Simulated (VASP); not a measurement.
Input of a VASP 6.6.1 run:

POSCAR

```
Al12Ag
1.0
    5.7275650000      0.0000000000      0.0000000000
    2.8637820000      4.9602170000      0.0000000000
    0.0000000000      0.0000000000     15.6765370000
Al Ag
12 1
Direct
    0.1666666208      0.1666667003      0.0637895984
    0.6666667081      0.1666667003      0.0637895984
    0.1666666712      0.6666665995      0.0637895984
    0.6666667585      0.6666665995      0.0637895984
   -0.1658182353      0.3320576499      0.2143256511
    0.3341251430      0.3332182846      0.2124304622
   -0.1658318386      0.8297201514      0.2111084227
    0.3427357294      0.8285060916      0.2089473587
    0.0360815839     -0.0314841064      0.3516999322
    0.5107152910     -0.0073109705      0.3603797191
    0.0068973083      0.4910339608      0.3599188392
    0.5114200530      0.4905587800      0.3650672339
   -0.2087295987      1.1692528774      0.4870011151
```

INCAR.step1

```
PREC     = Accurate       # precision mode
ENCUT    = 520            # plane-wave cutoff, eV
ISMEAR   = 0              # smearing method
SIGMA    = 0.15           # smearing width, eV
LREAL    = F              # projectors in reciprocal space
LASPH    = T              # aspherical terms in the spheres
NELM     = 80             # most SCF steps
NBANDS   = 36             # bands
GGA      = PE             # functional
ALGO     = Normal         # electronic algorithm
EDIFF    = 1E-4           # SCF threshold, eV
LWAVE    = T              # write WAVECAR
LCHARG   = F              # write CHGCAR
```

The input INCAR.step2:

```
PREC     = Accurate       # precision mode
ENCUT    = 520            # plane-wave cutoff, eV
EDIFF    = 1E-7           # SCF threshold, eV
ISMEAR   = 0              # smearing method
SIGMA    = 0.15           # smearing width, eV
LREAL    = F              # projectors in reciprocal space
LASPH    = T              # aspherical terms in the spheres
NELM     = 80             # most SCF steps
ALGO     = Normal         # electronic algorithm
ISIF     = 2              # what is computed and relaxed
LWAVE    = F              # write WAVECAR
LCHARG   = F              # write CHGCAR
METAGGA  = R2SCAN         # meta-GGA
LMIXTAU  = T            
NBANDS   = 36             # bands
ISTART   = 1
```

The input KPOINTS:

```
regular mesh
0
Gamma
  5 5 1
```

Potentials or basis: VASP PAW PBE potentials, release 64 (Al, Ag).

Run with:

```console
$ cat potpaw_PBE.64/Al/POTCAR potpaw_PBE.64/Ag/POTCAR > POTCAR
$ cp INCAR.step1 INCAR
$ mpirun -np 1 vasp_std > vasp.out
$ cp INCAR.step2 INCAR
$ mpirun -np 1 vasp_std > vasp.out
```

Task: What does it give for the band gap on the k mesh?

Result: Zero (an odd number of electrons rules out a gap without spin polarisation).

Task: What does it give for the largest force?

Result: 0.284 eV/Å.

Forces on the atoms (eV/Å):
```
Al   0.093  0.036  0.032
Al  -0.080 -0.020  0.228
Al  -0.045 -0.076 -0.024
Al   0.072  0.003 -0.071
Al   0.020 -0.051  0.027
Al   0.019 -0.023  0.036
Al   0.041 -0.021  0.025
Al   0.019 -0.006 -0.013
Al   0.057 -0.054  0.024
Al   0.050 -0.053  0.018
Al   0.032 -0.060  0.003
Al  -0.045  0.186 -0.209
Ag  -0.233  0.140 -0.074
```

Caveat: there is no dipole correction, which matters where the two faces differ; the PAW data sets were made with another functional, which shifts forces and pressure a little.

Cost: the r2SCAN single point behind this (13 atoms in its input) took 55 min on one MPI rank of AMD EPYC 9755. The host was shared with other jobs, which can slow a run.
